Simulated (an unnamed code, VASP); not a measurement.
# PbSe in VASP and in the unnamed code

```
CELL_PARAMETERS angstrom
3.78432 0.00000 0.00000
0.00000 3.78432 0.00000
0.00000 0.00000 3.78432
ATOMIC_POSITIONS crystal
Pb 0.00000 0.00000 0.00000
Se 0.50000 0.50000 0.50000
```

Alike in both runs: task single point; functional PBE-based screened hybrid with a share of 0.1 of exact exchange and HFSCREEN = 0.2; k mesh 4 × 4 × 4; occupations fermi-dirac, width 0.05 eV; no spin polarisation.

```csv
,VASP,unnamed code
version,VASP 6.6.1,unnamed code
potentials or method,"VASP PAW PBE potentials, release 64 (Pb_d, Se)",unnamed-code PAW
plane-wave cutoff (eV),520,420
valence electrons in the cell,20,30
```

|  | VASP | unnamed code | unnamed code less VASP |
| --- | --- | --- | --- |
| gap on the k mesh at the Fermi level (eV) | none | none | - |
| pressure (GPa) | -0.2 | -0.1 | +0.06 |

VASP's potentials were made for PBE, not for PBE-based screened hybrid. A gap of «none» marks a metal or a gap that the smearing closes. VASP's potentials hold 20 valence electrons a cell and the unnamed code's 30, so a difference there can come from the potentials and not from the codes.

The k mesh is coarse, so the values compare programs but aren't converged. Spin-orbit coupling is off throughout.

Time and hardware:

|  | VASP | unnamed code |
| --- | --- | --- |
| wall time | not given | 9.1 s |
| run on | 1 core | 2 threads |
| processor | Intel Xeon Platinum 8488C (Sapphire Rapids) | AMD EPYC 7R13 (Zen 3) |
| GPUs | none | 1 NVIDIA H100 GPU |
| launch command | `mpirun -np 1 vasp_std > vasp.out` | not recorded |

Each time is that of a single run on a host shared with other jobs, which can slow it. A run may also have computed things that aren't shown. The unnamed code was a development build. These times show the scale of the cost.
